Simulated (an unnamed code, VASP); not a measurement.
Two plane-wave programs on Zr3TiN4

```
CELL_PARAMETERS angstrom
4.52728 0.00000 0.00000
0.00000 4.52728 0.00000
0.00000 0.00000 4.52728
ATOMIC_POSITIONS crystal
Zr 0.00000 0.00000 0.50000
Zr 0.50000 0.00000 0.00000
Zr 0.00000 0.50000 0.00000
Ti 0.50000 0.50000 0.50000
N 0.50000 0.50000 0.00000
N 0.00000 0.50000 0.50000
N 0.50000 0.00000 0.50000
N 0.00000 0.00000 0.00000
```

Alike in both runs: task single point; functional PBE; k mesh 4 × 4 × 4; occupations gaussian, width 0.1 eV; collinear spin.

```csv
,VASP,unnamed code
version,VASP 6.6.1,unnamed code
potentials or method,"VASP PAW PBE potentials, release 64 (Zr_sv, Ti_sv, N)","scalar-relativistic, plane waves, PAW"
plane-wave cutoff (eV),520,420
valence electrons in the cell,68,68
```

```csv
,VASP,unnamed code,unnamed code less VASP
gap on the k mesh at the Fermi level (eV),none,none,-
pressure (GPa),0.1,-0.2,-0.29
net moment per atom (μB),0.00,0.00,0.000
```

A gap of «none» marks a metal or a gap that the smearing closes. The unnamed code's warnings: seeded moment not kept.

How long it took:

- unnamed code: 3.2 s of wall time on 4 threads of an Arm Neoverse V1, started by `dft run input.yaml --threads 4 --pin off --max-ram 8192MiB --backend cpu --events-out ev --progress --plain --runs-dir out`.

Each time is that of a single run on a host shared with other jobs, which can slow it. A run may also have computed things that aren't shown. The unnamed code was a development build.
